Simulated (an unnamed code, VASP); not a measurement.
**One calculation of GaF, two programs**

```
Ga F
1.0
     2.88766    0.00000    0.00000
     0.00000    2.88766    0.00000
     0.00000    0.00000    3.91613
Ga F
1 1
Cartesian
  0.0000 0.0000 0.0000
  1.4438 1.4438 1.9581
```

Alike in both runs: task single point; functional PBE; k mesh 9 × 9 × 7; occupations fermi-dirac, width 0.05 eV; no spin polarisation.

|  | VASP | unnamed code |
| --- | --- | --- |
| version | VASP 6.6.1 | unnamed code |
| potentials or method | VASP PAW PBE potentials, release 64 (Ga_d, F), cutoff 600 eV | all-electron LAPW, scalar-relativistic |

VASP gave:

- gap on the k mesh at the Fermi level (eV): 0.32
- least direct gap on the mesh (eV): 1.57
- pressure (GPa): -4.0
- traceless stress, the component that is largest in VASP (GPa): -10.23

Task: Which values does the unnamed code return?

Result: gap on the k mesh at the Fermi level (eV): 0.32; least direct gap on the mesh (eV): 1.57; pressure (GPa): -3.8; traceless stress, the component that is largest in VASP (GPa): -10.21.

The unnamed code ran all-electron here, and VASP with PAW potentials.

Cost of the runs:

|  | VASP | unnamed code |
| --- | --- | --- |
| wall time | not given | 28 s |
| run on | 1 core | 1 thread |
| processor | Intel Xeon 8259CL | Intel Xeon at 2.5 GHz (Skylake/Cascade Lake) |
| launch command | `mpirun -np 1 vasp_std > vasp.out` | `dft run input.yaml --threads 1 --pin off --max-ram 3072MiB --backend cpu --events-out ev --progress --plain --runs-dir out` |

Each run was timed once on a shared host, so it is rough. A time includes anything else that the run computed. The unnamed code was a development build. These times show the scale of the cost.
